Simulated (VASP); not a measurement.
Wanted: the native input for a VASP 6.6.1 run.

- Task: single point
- Functional: PBE
- Potentials or basis: VASP PAW PBE potentials, release 64 (Ba_sv, Ca_sv, Be)
- Cutoff: 520 eV
- k mesh: 6 × 6 × 3
- Occupations: gaussian, width 0.013 eV
- Spin: no spin polarisation
- Dipole correction: no
- Further INCAR settings: ALGO = Normal; EDIFF = 1e-06; NBANDS = 45

The structure of Ba2CaBe2 lies in POSCAR:

```
Ba2CaBe2
1.0
    5.5447589990      0.0000000000      0.0000000000
    0.0000000000      5.5447589990      0.0000000000
    0.0000000000      0.0000000000     12.1520738387
Ba Ca Be
4 2 4
Direct
    0.2500000000      0.2500000000      0.3684943431
    0.7500000000      0.7500000000      0.6315056569
    0.7500000000      0.2500000000      0.0000000000
    0.2500000000      0.7500000000      0.0000000000
    0.2500000000      0.2500000000      0.6695611138
    0.7500000000      0.7500000000      0.3304388862
    0.2500000000      0.2500000000      0.1228049452
    0.7500000000      0.7500000000      0.8771950548
    0.7500000000      0.2500000000      0.5000000000
    0.2500000000      0.7500000000      0.5000000000
```

These files were run (other wordings do the same):

INCAR

```
PREC = Accurate ; ENCUT = 520
EDIFF = 1E-6 ; ISMEAR = 0
SIGMA = 0.013 ; LREAL = False
LASPH = True ; NELM = 60
ALGO = Normal ; ISIF = 2
LWAVE = False ; LCHARG = False
GGA = PE ; NBANDS = 45
```

KPOINTS

```
regular mesh
0
Gamma
  6 6 3
```

Potentials or basis: VASP PAW PBE potentials, release 64 (Ba_sv, Ca_sv, Be).

The run is started by

```bash
$ cat potpaw_PBE.64/Ba_sv/POTCAR potpaw_PBE.64/Ca_sv/POTCAR potpaw_PBE.64/Be/POTCAR > POTCAR
$ mpirun -np 1 vasp_std > vasp.out
```

Results of the run:

The pressure is 0.1 GPa. The largest force is 0.023 eV/Å and the band gap on the k mesh is zero (bands 34 and 35 overlap by 0.41 eV).

Caveat: spin-orbit coupling is left out, which moves the levels of the heavy elements.

Run time: 5.4 min on 1 thread of Intel(R) Xeon(R) Platinum 8559C (Emerald Rapids) (shared host), peak memory 0.59 GiB.
